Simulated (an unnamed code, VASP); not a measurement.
**One calculation of TiAl3, two programs**

```
CELL_PARAMETERS angstrom
2.75386 0.00000 0.00000
0.00000 4.63111 0.00000
0.00000 0.00000 4.84977
ATOMIC_POSITIONS crystal
Ti 0.00000 0.50000 0.16294
Al 0.50000 0.50000 0.66379
Al 0.50000 0.00000 0.33286
Al 0.00000 0.00000 0.84041
```

Alike in both runs: functional LDA; k mesh 14 × 10 × 10; occupations gaussian, width 0.1 eV; no spin polarisation.

The unnamed code relaxed the structure, and its values are those at the end. VASP's run is a single point on that final structure, the one shown.

|  | VASP | unnamed code |
| --- | --- | --- |
| version | VASP 6.6.1 | unnamed code |
| potentials or method | VASP PAW LDA potentials, release 64 (Ti_sv, Al), cutoff 520 eV | scalar-relativistic, plane waves, PAW |
| valence electrons in the cell | 21 | 21 |

The unnamed code gave:

```
gap on the k mesh at the Fermi level (eV) : none
pressure (GPa)                            : 0.0
```

Question: Estimate VASP's values.

Answer: gap on the k mesh at the Fermi level (eV): none; pressure (GPa): 0.1.

LDA's correlation is that of Perdew and Zunger in VASP and of Perdew and Wang (1992) in the unnamed code. A gap of «none» marks a metal or a gap that the smearing closes.

Run times:

- unnamed code: 68 s of wall time on 2 threads of an Intel Xeon at 2.3 GHz, started by `dft run input.yaml --threads 2 --pin off --max-ram 6144MiB --backend cpu --events-out ev --progress --plain --runs-dir out`.

Each run was timed once on a shared host, so it is rough. The unnamed code's time covers its whole relaxation, of 7 steps. The unnamed code was a development build.
